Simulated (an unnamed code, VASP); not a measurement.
**Two plane-wave programs on SiO2**

```
Si O
1.0
    -2.51337    2.51337    3.68939
     2.51337   -2.51337    3.68939
     2.51337    2.51337   -3.68939
Si O
2 4
Direct
  0.98588 0.05515 0.01230
  0.77115 0.25220 0.52639
  0.96917 0.61283 0.84173
  0.38624 0.21787 0.34694
  0.84255 0.15629 0.21229
  0.79502 0.95565 0.56034
```

Change from the starting cell: all atoms moved at random (sigma 0.15 Å a component).

Alike in both runs: task single point; functional PBE; k mesh 6 × 6 × 6; occupations gaussian, width 0.05 eV; no spin polarisation.

|  | VASP | unnamed code |
| --- | --- | --- |
| version | VASP 6.6.1 | unnamed code |
| potentials or method | VASP PAW PBE potentials, release 64 (Si, O) | scalar-relativistic, plane waves, PAW |
| plane-wave cutoff (eV) | 600 | 420 |
| valence electrons in the cell | 32 | 32 |

VASP gave:

| Quantity | Value |
| --- | --- |
| gap on the k mesh at the Fermi level (eV) | 4.06 |
| least direct gap on the mesh (eV) | 4.10 |
| pressure (GPa) | 3.1 |
| traceless stress, the component that is largest in VASP (GPa) | -12.06 |
| rms of the force components (eV/Å) | 3.794 |

**Question.** What did the unnamed code give for the same quantities?

**Answer.** gap on the k mesh at the Fermi level (eV): 4.08; least direct gap on the mesh (eV): 4.11; pressure (GPa): 3.3; traceless stress, the component that is largest in VASP (GPa): -12.29; rms of the force components (eV/Å): 3.805.

Atom by atom the forces differ by 0.047 eV/Å (rms over components). With one functional, cell and mesh, what is left measures potentials, basis and numerics.

Time and hardware:

- unnamed code: 9.7 s of wall time on 2 threads of an Arm Neoverse V2, started by `dft run input.yaml --threads 2 --pin off --max-ram 5120MiB --backend cpu --events-out ev --progress --plain --runs-dir out`.

Each run was timed once on a shared host, so it is rough. A run may also have computed things that aren't shown. The unnamed code was a development build.
